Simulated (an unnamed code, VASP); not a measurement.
# Two plane-wave programs on Cu2O

```
Cu O
1.0
     4.24608    0.00000    0.00000
     0.00000    4.24608    0.00000
     0.00000    0.00000    4.24608
Cu O
4 2
Direct
  0.25000 0.25000 0.75000
  0.75000 0.25000 0.25000
  0.25000 0.75000 0.25000
  0.75000 0.75000 0.75000
  0.50000 0.50000 0.50000
  0.00000 0.00000 0.00000
```

Alike in both runs: task single point; functional HSE06; k mesh 4 × 4 × 4; no spin polarisation.

|  | VASP | unnamed code |
| --- | --- | --- |
| version | VASP 6.6.1 | unnamed code |
| potentials or method | VASP PAW PBE potentials, release 64 (Cu, O) | plane waves, PAW |
| plane-wave cutoff (eV) | 520 | 420 |
| occupations | gaussian, width 0.01 eV | fixed |
| valence electrons in the cell | 56 | 88 |

The unnamed code gave:

| Property | Result |
| --- | --- |
| gap on the k mesh at the Fermi level (eV) | 2.03 |
| pressure (GPa) | 3.1 |

Task: Estimate VASP's values.

Result: gap on the k mesh at the Fermi level (eV): 2.05; pressure (GPa): 3.9.

VASP's potentials hold 56 valence electrons a cell and the unnamed code's 88, so a difference there can come from the potentials and not from the codes. The unnamed code's warnings: stress exchange threshold loose, stress scf threshold loose.

Run times:

- unnamed code: 24 s of wall time on 1 NVIDIA H100 GPU, with 2 threads of an AMD EPYC 7R13 (Zen 3).

Each time is that of a single run on a host shared with other jobs, which can slow it. A run may also have computed things that aren't shown. The unnamed code was a development build.
